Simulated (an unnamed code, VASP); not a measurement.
**PbS in VASP and in the unnamed code**

POSCAR

```
PbS
1.0
    0.0000000000      5.9315000000      5.9315000000
    5.9315000000      0.0000000000      5.9315000000
    5.9315000000      5.9315000000      0.0000000000
Pb S
8 8
Direct
    0.0000000000      0.0000000000      0.0000000000
    0.0000000000      0.0000000000      0.5000000000
    0.0000000000      0.5000000000      0.0000000000
    0.0000000000      0.5000000000      0.5000000000
    0.5000000000      0.0000000000      0.0000000000
    0.5000000000      0.0000000000      0.5000000000
    0.5000000000      0.5000000000      0.0000000000
    0.5000000000      0.5000000000      0.5000000000
    0.2500000000      0.2500000000      0.2500000000
    0.2500000000      0.2500000000      0.7500000000
    0.2500000000      0.7500000000      0.2500000000
    0.2500000000      0.7500000000      0.7500000000
    0.7500000000      0.2500000000      0.2500000000
    0.7500000000      0.2500000000      0.7500000000
    0.7500000000      0.7500000000      0.2500000000
    0.7500000000      0.7500000000      0.7500000000
```

Contents of INCAR.step1:

```
SYSTEM = PbS
PREC = Accurate ; ENCUT = 550
ISMEAR = 0 ; SIGMA = 0.05
LREAL = .FALSE. ; LASPH = .TRUE.
NELM = 120 ; NBANDS = 94
GGA = PE ; ALGO = Normal
EDIFF = 1E-5 ; LWAVE = .TRUE.
LCHARG = .FALSE. ; GGA_COMPAT = .FALSE.
```

File INCAR.step2:

```
SYSTEM = PbS
PREC = Accurate ; ENCUT = 550
EDIFF = 1E-6 ; ISMEAR = 0
SIGMA = 0.05 ; LREAL = .FALSE.
LASPH = .TRUE. ; NELM = 120
ALGO = Normal ; ISIF = 2
LWAVE = .FALSE. ; LCHARG = .FALSE.
METAGGA = R2SCAN ; LMIXTAU = .TRUE.
NBANDS = 94 ; ISTART = 1
GGA_COMPAT = .FALSE.
```

KPOINTS

```
Automatic mesh
0
G
  2 2 2
  0 0 0
```

Input for the unnamed code:

```yaml
crystal:
  lattice:
    - [0.0, 2.96575, 2.96575]
    - [2.96575, 0.0, 2.96575]
    - [2.96575, 2.96575, 0.0]
  atoms:
    - { symbol: Pb, position: [0.0, 0.0, 0.0] }
    - { symbol: S, position: [0.5, 0.5, 0.5] }
  supercell: [2, 2, 2]
basis:
  ecutwfc: 544.22772491976
kpoints:
  mp_grid:
    grid: [2, 2, 2]
hamiltonian:
  xc: r2scan
  pseudopotentials:
    kind: paw
scf:
  occupations:
    method: gaussian
    width: 0.05
output:
  eigenvalues: true
```

Alike in both runs: task single point; functional r2SCAN; k mesh 2 × 2 × 2; occupations gaussian, width 0.05 eV; no spin polarisation.

```csv
,VASP,unnamed code
version,VASP 6.6.1,unnamed code
potentials or method,"VASP PAW PBE potentials, release 64 (Pb_d, S), cutoff 550 eV","plane waves, PAW"
valence electrons in the cell,160,160
```

VASP gave:

| Quantity | Value |
| --- | --- |
| gap on the k mesh at the Fermi level (eV) | 0.62 |

Task: What did the unnamed code give for the same quantities?

Result: gap on the k mesh at the Fermi level (eV): 0.61.

VASP's potentials were made for PBE, not for r2SCAN. The functional is the same, so the differences come from potentials, cutoffs and numerics.

The k mesh is coarse, so the values compare programs but aren't converged. Neither program's run includes spin-orbit coupling.
